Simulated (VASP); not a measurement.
# Te (Fd-3m) in VASP: notebook, part 2 of 2

VASP 6.6.1. Earlier steps stand in the parts before.

**3. Single point, PBEsol (38.67 Å³/atom)**

INCAR

```
SYSTEM = Te
  ALGO = Normal
  EDIFF = 1E-6
  ENCUT = 520
  GGA = PS
  ISIF = 2
  ISMEAR = -1
  LASPH = .True.
  LCHARG = .True.
  LELF = .True.
  LREAL = .False.
  LVHAR = .True.
  LWAVE = .False.
  NBANDS = 13
  NELM = 100
  PREC = Accurate
  SIGMA = 0.1
```

KPOINTS

```
k-points
0
Gamma
  10 10 10
  0 0 0
```

POSCAR

```
Te
1.0
    0.0000000000      3.3816221436      3.3816221436
    3.3816221436      0.0000000000      3.3816221436
    3.3816221436      3.3816221436      0.0000000000
Te
2
Direct
   -0.1250000000     -0.1250000000     -0.1250000000
    0.1250000000      0.1250000000      0.1250000000
```

Potentials or basis: VASP PAW PBE potentials, release 64 (Te).

Run with:

```console
> cat potpaw_PBE.64/Te/POTCAR > POTCAR
> mpirun -np 1 vasp_std > vasp.out
```

OUTCAR:

```text
SYSTEM = Te
   EDIFF = 1E-6
   ENCUT = 520
   GGA = PS
   ISIF = 2
   ISMEAR = -1
   LASPH = .True.
   LREAL = .False.
   NELM = 100
   PREC = Accurate

 ion  position               nearest neighbor table
   1  0.875  0.875  0.875-   2 2.93   2 2.93   2 2.93   2 2.93
   2  0.125  0.125  0.125-   1 2.93   1 2.93   1 2.93   1 2.93

  LATTYP: Found a face centered cubic cell.
 ALAT       =     6.7632442872

  Lattice vectors:

 A1 = (   0.0000000000,   3.3816221436,   3.3816221436)
 A2 = (   3.3816221436,   0.0000000000,   3.3816221436)
 A3 = (   3.3816221436,   3.3816221436,   0.0000000000)

Analysis of symmetry for initial positions (statically):
=====================================================================
 Subroutine PRICEL returns:
 Original cell was already a primitive cell.

 Routine SETGRP: Setting up the symmetry group for a
 face centered cubic supercell.

 Subroutine GETGRP returns: Found 48 space group operations
 (whereof 12 operations were pure point group operations)
 out of a pool of 48 trial point group operations.

The static configuration has the point symmetry D_3d.
 The point group associated with its full space group is O_h .

Analysis of symmetry for dynamics (positions and initial velocities):
=====================================================================
 Subroutine PRICEL returns:
 Original cell was already a primitive cell.

 Routine SETGRP: Setting up the symmetry group for a
 face centered cubic supercell.

 Subroutine GETGRP returns: Found 48 space group operations
 (whereof 12 operations were pure point group operations)
 out of a pool of 48 trial point group operations.

The dynamic configuration has the point symmetry D_3d.
 The point group associated with its full space group is O_h .

 Subroutine INISYM returns: Found 48 space group operations
 (whereof 12 operations are pure point group operations),
 and found     1 'primitive' translations

----------------------------------------------------------------------------------------

                                     Primitive cell

  volume of cell :      77.3402

  direct lattice vectors                    reciprocal lattice vectors
     0.000000000  3.381622144  3.381622144    -0.147858033  0.147858033  0.147858033
     3.381622144  0.000000000  3.381622144     0.147858033 -0.147858033  0.147858033
     3.381622144  3.381622144  0.000000000     0.147858033  0.147858033 -0.147858033

  length of vectors
     4.782335898  4.782335898  4.782335898     0.256097626  0.256097626  0.256097626

  position of ions in fractional coordinates (direct lattice)
     0.875000000  0.875000000  0.875000000
     0.125000000  0.125000000  0.125000000

  ion indices of the primitive-cell ions
   primitive index   ion index
                 1           1
                 2           2

----------------------------------------------------------------------------------------

 KPOINTS: k-points

Automatic generation of k-mesh.
 Grid dimensions read from file:
 generate k-points for:   10   10   10

 Generating k-lattice:

  Cartesian coordinates                     Fractional coordinates (reciprocal lattice)
[... 39 lines left out ...]
  0.300000  0.300000  0.000000      6.000000
  0.400000  0.300000  0.000000     24.000000
 [... further k-points ...]
   k-points           NKPTS =     47   k-points in BZ     NKDIM =     47   number of bands    NBANDS=     13
   number of dos      NEDOS =    301   number of ions     NIONS =      2
   total plane-waves  NPLWV =  46656
   dimension x,y,z NGX =    36 NGY =   36 NGZ =   36
   dimension x,y,z NGXF=    72 NGYF=   72 NGZF=   72
   ions per type =               2
   NGX,Y,Z   is equivalent  to a cutoff of  12.51, 12.51, 12.51 a.u.
   NGXF,Y,Z  is equivalent  to a cutoff of  25.03, 25.03, 25.03 a.u.
 SYSTEM =  Te
   PREC   = accura    normal or accurate (medium, high low for compatibility)
   ISTART =      0    job   : 0-new  1-cont  2-samecut
   ICHARG =      2    charge: 1-file 2-atom 10-const
   ISPIN  =      1    spin polarized calculation?
   LNONCOLLINEAR =      F non collinear calculations
   LSORBIT =      F    spin-orbit coupling
   LASPH  =      T    aspherical Exc in radial PAW
   ENCUT  =  520.0 eV  38.22 Ry    6.18 a.u.   8.89  8.89  8.89*2*pi/ulx,y,z
   NELM   =    100;   NELMIN=  2; NELMDL= -5     # of ELM steps
   EDIFF  = 0.1E-05   stopping-criterion for ELM
   LREAL  =      F    real-space projection
   EDIFFG = 0.1E-04   stopping-criterion for IOM
   NSW    =      0    number of steps for IOM
   IBRION =     -1    ionic relax: 0-MD 1-quasi-New 2-CG
   NFREE  =      0    steps in history (QN), initial steepest desc. (CG)
   ISIF   =      2    stress and relaxation
   ISYM   =      2    0-nonsym 1-usesym 2-fastsym
   POTIM  = 0.5000    time-step for ionic-motion
   TEBEG  =    0.0;   TEEND  =   0.0 temperature during run
   PSTRESS=    0.0 pullay stress
   NELECT =      12.0000    total number of electrons
   NUPDOWN=      -1.0000    fix difference up-down
   EMIN   =  10.00;   EMAX   =-10.00  energy-range for DOS
   EFERMI =   0.00;   METHOD = LEGACY
   ISMEAR =    -1;   SIGMA  =   0.10  broadening in eV -4-tet -1-fermi 0-gaus
   EFERMI_NEDOS =   21; number of points for ismear=-14 and -15
   IALGO  =     38    algorithm
   IMIX   =      4    mixing-type and parameters
     AMIX     =   0.40;   BMIX     =  1.00
     AMIX_MAG =   1.60;   BMIX_MAG =  1.00
  volume/ion in A,a.u.               =      38.67       260.96
  Fermi-wavevector in a.u.,A,eV,Ry     =   0.879698  1.662388 10.529116  0.773868
  Thomas-Fermi vector in A             =   1.999957
   LORBIT       =      0    0 simple, 1 ext, 2 COOP (PROOUT), +10 PAW based schemes
   GGA     = PS    functional components
   LHFCALC =     F    Hartree Fock is set to
   AEXX    =    0.0000 exact exchange contribution
   IVDW    =     0    specifies the selected vdW correction
   LEPSILON=     F    determine dielectric tensor
   LRPA    =     F    only Hartree local field effects (RPA)
 non-spin polarized calculation
  energy-cutoff  :      520.00
  volume of cell :       77.34
 maximum number of plane-waves:      2102
   NGX = 17   NGY = 17   NGZ = 17

 number of electron      12.0000000 magnetization

 Free energy of the ion-electron system (eV)
  ---------------------------------------------------
  ext. energy  EPLUGINS =         0.00000000
  ---------------------------------------------------
  free energy    TOTEN  =        -5.92388960 eV

  energy without entropy =       -5.86095743  energy(sigma->0) =       -5.89242351

 E-fermi :   4.9017     XC(G=0):  -8.4717

 val. band max:        4.8893274228   @ k =  -0.3000   0.1000   0.0000
 cond. band min:       4.9053259135   @ k =  -0.4000   0.2000   0.1000
 fundamental gap:      0.0159984907
 Fermi energy:         4.9017481050

 k-point     1 :       0.0000    0.0000    0.0000
  band No.  band energies     occupation
      1      -9.1432      2.00000
      2      -3.2718      2.00000
      3       1.3885      2.00000
      4       1.3885      2.00000
      5       1.3885      2.00000
      6       3.9912      1.99978
      7       3.9912      1.99978
      8       3.9912      1.99978
      9       8.2671      0.00000
     10      10.6793      0.00000
     11      10.6793      0.00000
     12      12.1826      0.00000
     13      12.1826      0.00000
[... 354 lines left out ...]
  band No.  band energies     occupation
      1      -8.0292      2.00000
      2      -5.7427      2.00000
      3      -0.0299      2.00000
      4       0.1075      2.00000
      5       2.9377      2.00000
      6       3.3366      2.00000
      7       6.5174      0.00000
      8       6.5320      0.00000
      9       9.0234      0.00000
     10      11.0024      0.00000
     11      12.0040      0.00000
     12      13.3082      0.00000
     13      13.6295      0.00000

 [... further k-points ...]

------------------------ aborting loop because EDIFF is reached ----------------------------------------

  FORCE on cell =-STRESS in cart. coord.  units (eV):
  Direction    XX          YY          ZZ          XY          YZ          ZX
  --------------------------------------------------------------------------------------
  -------------------------------------------------------------------------------------
  Total        2.5230016      2.5230016      2.5230016     -0.0000000      0.0000000     -0.0000000
  in kB       52.2664345     52.2664345     52.2664345     -0.0000000      0.0000000     -0.0000000
  external PRESSURE =      52.2664345 kB  Pullay stress =       0.0000000 kB

 VOLUME and BASIS-vectors are now :
 -----------------------------------------------------------------------------
  energy-cutoff  :      520.00
  volume of cell :       77.34
      direct lattice vectors                 reciprocal lattice vectors
     0.000000000  3.381622144  3.381622144    -0.147858033  0.147858033  0.147858033
     3.381622144  0.000000000  3.381622144     0.147858033 -0.147858033  0.147858033
     3.381622144  3.381622144  0.000000000     0.147858033  0.147858033 -0.147858033

 POSITION                                       TOTAL-FORCE (eV/Angst)
 -----------------------------------------------------------------------------------
      5.91784      5.91784      5.91784         0.000000      0.000000      0.000000
      0.84541      0.84541      0.84541        -0.000000     -0.000000     -0.000000
 -----------------------------------------------------------------------------------
    total drift:                               -0.000000      0.000000      0.000000

  FREE ENERGIE OF THE ION-ELECTRON SYSTEM (eV)
  ---------------------------------------------------
  free  energy   TOTEN  =        -5.9238896011 eV

  energy  without entropy=       -5.8609574273  energy(sigma->0) =       -5.89242351
```

OSZICAR:

```text
N       E                     dE             d eps       ncg     rms          rms(c)
DAV:   1     0.441362224385E+02    0.44136E+02   -0.41797E+03  1222   0.716E+02
DAV:   2    -0.292035682132E+01   -0.47057E+02   -0.44661E+02  1673   0.110E+02
DAV:   3    -0.587463545070E+01   -0.29543E+01   -0.29321E+01  1540   0.298E+01
DAV:   4    -0.593026384515E+01   -0.55628E-01   -0.55616E-01  1531   0.487E+00
DAV:   5    -0.593150439538E+01   -0.12406E-02   -0.12405E-02  1586   0.698E-01    0.155E+01
DAV:   6    -0.592627135105E+01    0.52330E-02   -0.28249E-03  1459   0.298E-01    0.933E+00
DAV:   7    -0.592391664660E+01    0.23547E-02   -0.46986E-03  1407   0.380E-01    0.713E-02
DAV:   8    -0.592389519567E+01    0.21451E-04   -0.16057E-04  1427   0.795E-02    0.502E-02
DAV:   9    -0.592388967357E+01    0.55221E-05   -0.28081E-05  1445   0.267E-02    0.810E-03
DAV:  10    -0.592388960106E+01    0.72510E-07   -0.47874E-07  1094   0.459E-03
   1 F= -.59238896E+01 E0= -.58924235E+01  d E =-.629322E-01
```

stdout:

```text
POSCAR found type information on POSCAR Te
 POSCAR found :  1 types and       2 ions
 scaLAPACK will be used
 -----------------------------------------------------------------------------
|                                                                             |
|                                                                             |
|     You enforced a specific xc type in the INCAR file but a different       |
|     I HOPE YOU KNOW WHAT YOU ARE DOING!                                     |
|                                                                             |
 -----------------------------------------------------------------------------

 LDA part: xc-table for (Slater+PW92), standard interpolation
 POSCAR, INCAR and KPOINTS ok, starting setup
 FFT: planning ... GRIDC
 FFT: planning ... GRID_SOFT
 FFT: planning ... GRID
 WAVECAR not read
 entering main loop
```

Run time: 18 s. Hardware: 1 thread of Intel Xeon Platinum 8488C (Sapphire Rapids), shared host; peak memory 0.21 GiB.

Results:

```yaml
Free_energy: -5.9239 eV
Pressure: 5.2 GPa
Band_gap_on_the_k_mesh: zero (bands 6 and 7 overlap by 1.21 eV)
```

Caveat: the cell stands under pressure; the PAW data sets were made with another functional, which shifts forces and pressure a little; spin-orbit coupling is left out, which moves the levels of the heavy elements.

**4. Single point, PBEsol**

This run uses another cell than the first one, of 43.94 Å³/atom.

INCAR

```
ALGO = Normal
EDIFF = 1E-7
ENCUT = 520
GGA = PS
ISIF = 2
ISMEAR = -1
LASPH = True
LCHARG = True
LELF = True
LREAL = False
LVHAR = True
LWAVE = False
NBANDS = 13
NELM = 80
PREC = Accurate
SIGMA = 0.1
```

KPOINTS

```
k-points
0
Gamma
  10 10 10
```

POSCAR

```
Te
1.0
    0.0000000000      3.5288309566      3.5288309566
    3.5288309566      0.0000000000      3.5288309566
    3.5288309566      3.5288309566      0.0000000000
Te
2
Direct
   -0.1250000000     -0.1250000000     -0.1250000000
    0.1250000000      0.1250000000      0.1250000000
```

Run with:

```console
> cat potpaw_PBE.64/Te/POTCAR > POTCAR
> mpirun -np 1 vasp_std > vasp.out
```

Run time: 34 s. Hardware: 1 thread of Intel Xeon Platinum 8488C (Sapphire Rapids), shared host; peak memory 0.24 GiB.

Results (log left out):

* Free energy: -6.0795 eV
* Pressure: 0.1 GPa
* Band gap on the k mesh: zero (bands 6 and 7 overlap by 0.97 eV)

Levels at points of the mesh, in eV from the Fermi level:
```
           k point  band 4  band 5  band 6  band 7  band 8  band 9
(0.00, 0.00, 0.00)   -3.11   -3.11   -0.73   -0.73   -0.73    3.50
(0.50, 0.00, 0.00)   -3.74   -3.58    0.24    0.24    1.71    5.34
(0.50, 0.50, 0.00)   -4.41   -1.68   -1.68    2.08    2.08    5.06
```

Caveat: the PAW data sets were made with another functional, which shifts forces and pressure a little; spin-orbit coupling is left out, which moves the levels of the heavy elements.

**5. Single point, PBEsol**

This run uses another cell than the first one, of 43.94 Å³/atom.

INCAR

```
SYSTEM = Te
PREC = Accurate
ENCUT = 520
EDIFF = 1E-6
ISMEAR = -1
SIGMA = 0.1
LREAL = .False.
LASPH = .True.
NELM = 100
ALGO = Normal
ISIF = 2
LWAVE = .False.
LCHARG = .True.
GGA = PS
LELF = .True.
LVHAR = .True.
NBANDS = 13
```

KPOINTS

```
Automatic mesh
0
Gamma
  10 10 10
  0 0 0
```

POSCAR is that of step 4.

Run with:

```console
> cat potpaw_PBE.64/Te/POTCAR > POTCAR
> mpirun -np 1 vasp_std > vasp.out
```

Wall time 35 s (1 thread of Intel Xeon Platinum 8488C (Sapphire Rapids), shared host); peak memory 0.24 GiB.

It converged, with:

```
Free energy            : -6.0795 eV
Pressure               : 0.1 GPa
Band gap on the k mesh : zero (bands 6 and 7 overlap by 0.97 eV)
```

Levels at points of the mesh, in eV from the Fermi level:
| k point | band 3 | band 4 | band 5 | band 6 | band 7 | band 8 | band 9 | band 10 |
| --- | --- | --- | --- | --- | --- | --- | --- | --- |
| (0.00, 0.00, 0.00) | -3.11 | -3.11 | -3.11 | -0.73 | -0.73 | -0.73 | 3.50 | 5.90 |
| (0.50, 0.00, 0.00) | -3.74 | -3.74 | -3.58 | 0.24 | 0.24 | 1.71 | 5.34 | 5.53 |
| (0.50, 0.50, 0.00) | -4.41 | -4.41 | -1.68 | -1.68 | 2.08 | 2.08 | 5.06 | 5.06 |

Caveat: the PAW data sets were made with another functional, which shifts forces and pressure a little; spin-orbit coupling is left out, which moves the levels of the heavy elements.

The gap in the log of VASP goes by the Fermi energy; the results here count the filled bands.